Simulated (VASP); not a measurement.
A run of VASP 6.6.1 is set up as follows.

File INCAR:

```
PREC = Accurate ; ENCUT = 500
EDIFF = 1E-6 ; ISMEAR = 0
SIGMA = 0.2 ; LREAL = F
LASPH = T ; NELM = 120
ALGO = Normal ; ISIF = 2
LWAVE = F ; LCHARG = F
GGA = PE ; NBANDS = 35
GGA_COMPAT = F
```

Contents of KPOINTS:

```
Automatic mesh
0
Gamma
  4 4 2
```

File POSCAR:

```
TePt2
1.0
    3.9548345201      0.0000000000      0.0000000000
    0.0000000000      3.9548345201      0.0000000000
    0.0000000000      0.0000000000      7.3489000836
Te Pt
2 4
Direct
    0.5000000000      0.0000000000      0.6502835062
    0.0000000000      0.5000000000      0.3497164938
    0.0000000000      0.0000000000      0.0000000000
    0.5000000000      0.5000000000      0.0000000000
    0.5000000000      0.0000000000      0.2713360454
    0.0000000000      0.5000000000      0.7286639546
```

Potentials or basis: VASP PAW PBE potentials, release 64 (Te, Pt).

Launch:

```sh
$ cat potpaw_PBE.64/Te/POTCAR potpaw_PBE.64/Pt/POTCAR > POTCAR
$ mpirun -np 1 vasp_std > vasp.out
```

(1) Estimate the pressure.

(2) Estimate the band gap on the k mesh.

Results:

(1) 0.2 GPa.

(2) zero (bands 26 and 27 overlap by 0.88 eV).

Caveat: the k points lie up to 0.43 Å⁻¹ apart, too coarse for converged energies and pressures of a metal; spin-orbit coupling is left out, which moves the levels of the heavy elements.

The PBE single point behind this (6 atoms in its input) took 36 s on one MPI rank of Intel Xeon (Emerald Rapids). The host was shared, so the time is rough.
